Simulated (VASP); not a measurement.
Input of a VASP 6.6.1 run:

The input INCAR:

```
PREC = Accurate ; ENCUT = 500
EDIFF = 1E-6 ; ISMEAR = 0
SIGMA = 0.01 ; LREAL = False
LASPH = True ; NELM = 120
ALGO = Normal ; ISIF = 2
LWAVE = False ; LCHARG = False
GGA = PS ; NBANDS = 11
GGA_COMPAT = False
```

The input KPOINTS:

```
Automatic mesh
0
Gamma
  9 9 9
```

POSCAR

```
AlAs
1.0
   -0.0230920270      2.8204720448      2.8204720448
    2.8204720448     -0.0230920270      2.8204720448
    2.8204720448      2.8204720448     -0.0230920270
Al As
1 1
Direct
   -0.0006548779     -0.0006548779     -0.0006548779
    0.2506548779      0.2506548779      0.2506548779
```

Potentials or basis: VASP PAW PBE potentials, release 64 (Al, As).

The run is started by

```sh
$ cat potpaw_PBE.64/Al/POTCAR potpaw_PBE.64/As/POTCAR > POTCAR
$ mpirun -np 1 vasp_std > vasp.out
```

Problem. Estimate the band gap on the k mesh.

Solution. 1.32 eV (least direct gap 1.89 eV).

Problem. What does it give for the pressure?

Solution. 0.7 GPa.

Stress tensor (GPa, compression positive):
```
0.69 0.42 0.42
0.42 0.69 0.42
0.42 0.42 0.69
```

Caveat: the PAW data sets were made with another functional, which shifts forces and pressure a little; an odd mesh through Γ misses points on the zone boundary, where band edges can lie.

The PBEsol single point behind this (2 atoms in its input) took 47 s on one MPI rank of AMD EPYC 7R13. The host was shared with other jobs.
